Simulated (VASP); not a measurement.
# Al (Im-3m) in VASP: notebook

Aim: see how the results for Al move with the level of theory and the settings. Levels: LDA, PBE, PBEsol. Tasks: single point.

Everything below comes from runs of VASP 6.6.1. Logs are shortened: lines on timing, memory, paths and dates and some standing lists are left out, and cuts for length are marked.

### Step 1. The cell of the first run

It takes space group Im-3m (No. 229, cubic). The conventional cell has a = 3.192 Å, b = 3.192 Å, c = 3.192 Å, α = 90.00°, β = 90.00°, γ = 90.00°. Al (site symmetry m-3m) has 14 Al at 2.76 to 3.19 Å within 3.6 Å.

This isn't the form of Al at room conditions, which is fcc.

### Step 2. Single point, LDA (16.25 Å³/atom)

INCAR reads:

```
  PREC = Accurate
  ENCUT = 500
  EDIFF = 1E-6
  ISMEAR = -1
  SIGMA = 0.05
  LREAL = False
  LASPH = True
  NELM = 120
  ALGO = Normal
  ISIF = 2
  LWAVE = False
  LCHARG = False
  GGA = CA
  NBANDS = 8
  GGA_COMPAT = False
```

KPOINTS reads:

```
Automatic mesh
0
Gamma
  19 19 19
```

POSCAR reads:

```
Al
1.0
   -1.5957590241      1.5957590241      1.5957590241
    1.5957590241     -1.5957590241      1.5957590241
    1.5957590241      1.5957590241     -1.5957590241
Al
1
Direct
    0.0000000000      0.0000000000      0.0000000000
```

Potentials or basis: VASP PAW LDA potentials, release 64 (Al).

On the command line:

```bash
> cat potpaw_LDA.64/Al/POTCAR > POTCAR
> mpirun -np 1 vasp_std > vasp.out
```

OUTCAR:

```text
PREC = Accurate
   ENCUT = 500
   EDIFF = 1E-6
   ISMEAR = -1
   LREAL = False
   LASPH = True
   NELM = 120
   ISIF = 2
   GGA = CA

 ion  position               nearest neighbor table
   1  0.000  0.000  0.000-

  LATTYP: Found a body centered cubic cell.
 ALAT       =     3.1915180482

  Lattice vectors:

 A1 = (  -1.5957590241,   1.5957590241,   1.5957590241)
 A2 = (   1.5957590241,  -1.5957590241,   1.5957590241)
 A3 = (   1.5957590241,   1.5957590241,  -1.5957590241)

Analysis of symmetry for initial positions (statically):
=====================================================================
 Subroutine PRICEL returns:
 Original cell was already a primitive cell.

 Routine SETGRP: Setting up the symmetry group for a
 body centered cubic supercell.

 Subroutine GETGRP returns: Found 48 space group operations
 (whereof 48 operations were pure point group operations)
 out of a pool of 48 trial point group operations.

The static configuration has the point symmetry O_h .

Analysis of symmetry for dynamics (positions and initial velocities):
=====================================================================
 Subroutine PRICEL returns:
 Original cell was already a primitive cell.

 Routine SETGRP: Setting up the symmetry group for a
 body centered cubic supercell.

 Subroutine GETGRP returns: Found 48 space group operations
 (whereof 48 operations were pure point group operations)
 out of a pool of 48 trial point group operations.

The dynamic configuration has the point symmetry O_h .

 Subroutine INISYM returns: Found 48 space group operations
 (whereof 48 operations are pure point group operations),
 and found     1 'primitive' translations

----------------------------------------------------------------------------------------

                                     Primitive cell

  volume of cell :      16.2541

  direct lattice vectors                    reciprocal lattice vectors
    -1.595759024  1.595759024  1.595759024     0.000000000  0.313330517  0.313330517
     1.595759024 -1.595759024  1.595759024     0.313330517  0.000000000  0.313330517
     1.595759024  1.595759024 -1.595759024     0.313330517  0.313330517  0.000000000

  length of vectors
     2.763935706  2.763935706  2.763935706     0.443116267  0.443116267  0.443116267

[... 77 lines left out ...]
   NELM   =    120;   NELMIN=  2; NELMDL= -5     # of ELM steps
   EDIFF  = 0.1E-05   stopping-criterion for ELM
   LREAL  =      F    real-space projection
   EDIFFG = 0.1E-04   stopping-criterion for IOM
   NSW    =      0    number of steps for IOM
   IBRION =     -1    ionic relax: 0-MD 1-quasi-New 2-CG
   NFREE  =      0    steps in history (QN), initial steepest desc. (CG)
   ISIF   =      2    stress and relaxation
   ISYM   =      2    0-nonsym 1-usesym 2-fastsym
   POTIM  = 0.5000    time-step for ionic-motion
   TEBEG  =    0.0;   TEEND  =   0.0 temperature during run
   PSTRESS=    0.0 pullay stress
   NELECT =       3.0000    total number of electrons
   NUPDOWN=      -1.0000    fix difference up-down
   EMIN   =  10.00;   EMAX   =-10.00  energy-range for DOS
   EFERMI =   0.00;   METHOD = LEGACY
   ISMEAR =    -1;   SIGMA  =   0.05  broadening in eV -4-tet -1-fermi 0-gaus
   EFERMI_NEDOS =   21; number of points for ismear=-14 and -15
   IALGO  =     38    algorithm
   IMIX   =      4    mixing-type and parameters
     AMIX     =   0.40;   BMIX     =  1.00
     AMIX_MAG =   1.60;   BMIX_MAG =  1.00
  volume/ion in A,a.u.               =      16.25       109.69
  Fermi-wavevector in a.u.,A,eV,Ry     =   0.932097  1.761409 11.820816  0.868805
  Thomas-Fermi vector in A             =   2.058660
   LORBIT       =      0    0 simple, 1 ext, 2 COOP (PROOUT), +10 PAW based schemes
   GGA     = CA    functional components
   LHFCALC =     F    Hartree Fock is set to
   AEXX    =    0.0000 exact exchange contribution
   IVDW    =     0    specifies the selected vdW correction
   LEPSILON=     F    determine dielectric tensor
   LRPA    =     F    only Hartree local field effects (RPA)
 non-spin polarized calculation
  energy-cutoff  :      500.00
  volume of cell :       16.25
 maximum number of plane-waves:       424
   NGX =  9   NGY =  9   NGZ =  9

 number of electron       3.0000000 magnetization

 Free energy of the ion-electron system (eV)
  ---------------------------------------------------
  ext. energy  EPLUGINS =         0.00000000
  ---------------------------------------------------
  free energy    TOTEN  =        -4.09373470 eV

  energy without entropy =       -4.09021447  energy(sigma->0) =       -4.09197458

 E-fermi :   7.9719     XC(G=0): -10.4029

 val. band max:        7.9694745774   @ k =   0.2632   0.1579   0.1053
 cond. band min:       7.9732562542   @ k =  -0.3684   0.4211   0.1579
 fundamental gap:      0.0037816769
 Fermi energy:         7.9719297538

 k-point     1 :       0.0000    0.0000    0.0000
  band No.  band energies     occupation
      1      -3.2507      2.00000
      2      21.2332      0.00000
      3      21.2332      0.00000
      4      21.2332      0.00000
      5      22.5956      0.00000
      6      22.5956      0.00000
      7      22.5956      0.00000
      8      24.3494      0.00000
[... 243 lines left out ...]
 k-point    24 :       0.3158    0.1053   -0.0000
  band No.  band energies     occupation
      1       0.8669      2.00000
      2       8.1378      0.07000
      3      13.6667      0.00000
      4      16.3842      0.00000
      5      19.7395      0.00000
      6      22.1734      0.00000
      7      25.4676      0.00000
      8      29.2142      0.00000

 [... further k-points ...]

------------------------ aborting loop because EDIFF is reached ----------------------------------------

  FORCE on cell =-STRESS in cart. coord.  units (eV):
  Direction    XX          YY          ZZ          XY          YZ          ZX
  --------------------------------------------------------------------------------------
  -------------------------------------------------------------------------------------
  Total       -0.0078705     -0.0078705     -0.0078705      0.0000000      0.0000000      0.0000000
  in kB       -0.7758035     -0.7758035     -0.7758035      0.0000000      0.0000000      0.0000000
  external PRESSURE =      -0.7758035 kB  Pullay stress =       0.0000000 kB

 VOLUME and BASIS-vectors are now :
 -----------------------------------------------------------------------------
  energy-cutoff  :      500.00
  volume of cell :       16.25
      direct lattice vectors                 reciprocal lattice vectors
    -1.595759024  1.595759024  1.595759024     0.000000000  0.313330517  0.313330517
     1.595759024 -1.595759024  1.595759024     0.313330517  0.000000000  0.313330517
     1.595759024  1.595759024 -1.595759024     0.313330517  0.313330517  0.000000000

 POSITION                                       TOTAL-FORCE (eV/Angst)
 -----------------------------------------------------------------------------------
      0.00000      0.00000      0.00000        -0.000000     -0.000000     -0.000000
 -----------------------------------------------------------------------------------
    total drift:                                0.000000      0.000000     -0.000000

  FREE ENERGIE OF THE ION-ELECTRON SYSTEM (eV)
  ---------------------------------------------------
  free  energy   TOTEN  =        -4.0937346953 eV

  energy  without entropy=       -4.0902144668  energy(sigma->0) =       -4.09197458
```

OSZICAR:

```text
N       E                     dE             d eps       ncg     rms          rms(c)
DAV:   1    -0.284111184706E+01   -0.28411E+01   -0.84159E+02  3544   0.197E+02
DAV:   2    -0.411843168247E+01   -0.12773E+01   -0.12309E+01  5032   0.184E+01
DAV:   3    -0.412381952505E+01   -0.53878E-02   -0.53826E-02  4192   0.130E+00
DAV:   4    -0.412382870278E+01   -0.91777E-05   -0.91771E-05  5424   0.518E-02
DAV:   5    -0.412382871367E+01   -0.10882E-07   -0.10735E-07  4144   0.119E-03    0.133E+00
DAV:   6    -0.410537695500E+01    0.18452E-01   -0.30264E-03  3936   0.211E-01    0.740E-01
DAV:   7    -0.409376013064E+01    0.11617E-01   -0.74258E-03  3952   0.324E-01    0.155E-01
DAV:   8    -0.409373474835E+01    0.25382E-04   -0.30880E-05  4896   0.354E-02    0.135E-02
DAV:   9    -0.409373469534E+01    0.53010E-07   -0.14358E-07  4376   0.188E-03
   1 F= -.40937347E+01 E0= -.40919746E+01  d E =-.352023E-02
```

Wall time 20 s (1 thread of Intel Xeon 8259CL, shared host); peak memory 0.13 GiB.

Results:

- Free energy: -4.0937 eV
- Pressure: -0.1 GPa
- Band gap on the k mesh: zero (an odd number of electrons rules out a gap without spin polarisation)

Levels at points of the mesh, in eV from the Fermi level:
```csv
k point,band 1,band 2,band 3,band 4,band 5,band 6
"(0.00, 0.00, 0.00)",-11.22,13.26,13.26,13.26,14.62,14.62
```

### Step 3. Single point, PBE

This run uses another cell than the first one, of 16.93 Å³/atom.

INCAR reads:

```
SYSTEM = Al
ALGO = Normal
EDIFF = 1E-6
ENCUT = 500
GGA = PE
GGA_COMPAT = .False.
ISIF = 2
ISMEAR = -1
LASPH = .True.
LCHARG = .False.
LREAL = .False.
LWAVE = .False.
NBANDS = 8
NELM = 120
PREC = Accurate
SIGMA = 0.05
```

KPOINTS reads:

```
k-points
0
Gamma
  19 19 19
  0 0 0
```

POSCAR reads:

```
Al
1.0
   -1.6176214535      1.6176214535      1.6176214535
    1.6176214535     -1.6176214535      1.6176214535
    1.6176214535      1.6176214535     -1.6176214535
Al
1
Direct
    0.0000000000      0.0000000000      0.0000000000
```

Potentials or basis: VASP PAW PBE potentials, release 64 (Al).

On the command line:

```bash
> cat potpaw_PBE.64/Al/POTCAR > POTCAR
> mpirun -np 1 vasp_std > vasp.out
```

It took 22 s on 1 thread of Intel Xeon 8259CL, shared host; peak memory 0.13 GiB.

It converged, with:

```yaml
Free_energy: -3.6527 eV
Pressure: 0.0 GPa
Band_gap_on_the_k_mesh: zero (an odd number of electrons rules out a gap without spin polarisation)
```

Levels at points of the mesh, in eV from the Fermi level:
```csv
k point,band 1,band 2,band 3,band 4
"(0.00, 0.00, 0.00)",-10.97,13.09,13.09,13.09
```

### Step 4. Single point, LDA

This run uses another cell than the first one, of 16.93 Å³/atom.

INCAR reads:

```
PREC = Accurate ; ENCUT = 500
EDIFF = 1E-6 ; ISMEAR = -1
SIGMA = 0.05 ; LREAL = F
LASPH = T ; NELM = 120
ALGO = Normal ; ISIF = 2
LWAVE = F ; LCHARG = F
NBANDS = 8 ; GGA_COMPAT = F
```

KPOINTS reads:

```
regular mesh
0
Gamma
  19 19 19
```

POSCAR is that of step 3.

Potentials or basis: VASP PAW LDA potentials, release 64 (Al).

On the command line:

```bash
> cat potpaw_LDA.64/Al/POTCAR > POTCAR
> mpirun -np 1 vasp_std > vasp.out
```

It took 18 s on 1 thread of Intel Xeon 8259CL, shared host; peak memory 0.13 GiB.

It converged, with:

```yaml
Free_energy: -4.0873 eV
Pressure: -2.9 GPa
Band_gap_on_the_k_mesh: zero (an odd number of electrons rules out a gap without spin polarisation)
```

Levels at points of the mesh, in eV from the Fermi level:
| k point | band 1 | band 2 | band 3 | band 4 | band 5 | band 6 |
| --- | --- | --- | --- | --- | --- | --- |
| (0.00, 0.00, 0.00) | -10.93 | 13.03 | 13.03 | 13.03 | 14.05 | 14.05 |

### Step 5. Single point, PBEsol

This run uses another cell than the first one, of 16.93 Å³/atom.

INCAR reads:

```
PREC = Accurate
ENCUT = 500
EDIFF = 1E-6
ISMEAR = -1
SIGMA = 0.05
LREAL = F
LASPH = T
NELM = 120
ALGO = Normal
ISIF = 2
LWAVE = F
LCHARG = T
GGA = PS
LELF = T
LVHAR = T
NBANDS = 8
GGA_COMPAT = F
```

KPOINTS is that of step 4.

POSCAR is that of step 4.

Potentials or basis: VASP PAW PBE potentials, release 64 (Al).

On the command line:

```bash
> cat potpaw_PBE.64/Al/POTCAR > POTCAR
> mpirun -np 1 vasp_std > vasp.out
```

Run time: 28 s. Hardware: 1 thread of Intel Xeon 8259CL, shared host; peak memory 0.13 GiB.

Results (log left out):

- Free energy: -3.9948 eV
- Pressure: -1.4 GPa
- Band gap on the k mesh: zero (an odd number of electrons rules out a gap without spin polarisation)

Levels at points of the mesh, in eV from the Fermi level:
| k point | band 1 | band 2 | band 3 | band 4 | band 5 | band 6 |
| --- | --- | --- | --- | --- | --- | --- |
| (0.00, 0.00, 0.00) | -10.96 | 13.07 | 13.07 | 13.07 | 14.29 | 14.29 |

Caveat: the PAW data sets were made with another functional, which shifts forces and pressure a little.

### Step 6. The runs side by side

```tsv
level	potentials or basis	cell	gap on the mesh (eV)	pressure (GPa)
LDA	VASP PAW LDA potentials, release 64 (Al)	a = 2.764 Å, angles 109.5°, 1 atom	none	-0.1
PBE	VASP PAW PBE potentials, release 64 (Al)	a = 2.802 Å, angles 109.5°, 1 atom	none	0.0
LDA	VASP PAW LDA potentials, release 64 (Al)	a = 2.802 Å, angles 109.5°, 1 atom	none	-2.9
PBEsol	VASP PAW PBE potentials, release 64 (Al)	a = 2.802 Å, angles 109.5°, 1 atom	none	-1.4
```

Alike in all rows: task single point; no spin polarisation; k mesh 19 × 19 × 19; cutoff (eV) 500; smearing fermi-dirac 0.05 eV.

Caveats: the PAW data sets were made with another functional, which shifts forces and pressure a little (at least some runs).

Absolute energies hang on the potentials; compare differences alone.

The gap in the log of VASP goes by the Fermi energy; the results here count the filled bands.